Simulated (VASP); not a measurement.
Crystal: Ni.

```
CELL_PARAMETERS angstrom
0.00000 1.76194 1.76194
1.76194 0.00000 1.76194
1.76194 1.76194 0.00000
ATOMIC_POSITIONS crystal
Ni 0.00000 0.00000 0.00000
```

* Program: VASP 6.6.1
* Task: relaxation of cell and atoms
* Functional: PBEsol
* Potentials or basis: VASP PAW PBE potentials, release 64 (Ni)
* Cutoff: 600 eV
* k mesh: 10 × 10 × 10
* Occupations: fermi-dirac, width 0.1 eV
* Spin: collinear spin, ferromagnetic start
* Starting moments: [1.0] μB

At the start: pressure -9.9 GPa; volume 10.94 Å³/atom.

Question: How do energy, volume and symmetry change on relaxing?

Answer: Over 3 steps the energy falls by 17.2 meV/atom and the volume is 10.41 Å³/atom (-4.8 %); space group Fm-3m (No. 225, to 0.1 Å) before and after; moment 0.67 μB per cell.

Step by step:
| step | energy change (eV) | largest force (eV/Å) | pressure (GPa) | volume (Å³) |
| --- | --- | --- | --- | --- |
| 1 | 0.0000 | 0.0000 | -9.88 | 10.94 |
| 2 | 0.0018 | 0.0000 | 12.62 | 9.91 |
| 3 | -0.0172 | 0.0000 | -0.09 | 10.41 |

Final structure:
```yaml
crystal:
  lattice:
    - [0.00000, 1.73327, 1.73327]
    - [1.73327, 0.00000, 1.73327]
    - [1.73327, 1.73327, 0.00000]
  atoms:
    - { symbol: Ni, position: [0.00000, 0.00000, 0.00000] }
```

Caveat: the PAW data sets were made with another functional, which shifts forces and pressure a little.

Time and hardware: the PBEsol cell relaxation behind this took 35 s on one MPI rank of Intel Xeon 8481C. The command was `mpirun -np 1 vasp_std > vasp.out`. The host was shared with other jobs, which can slow a run.
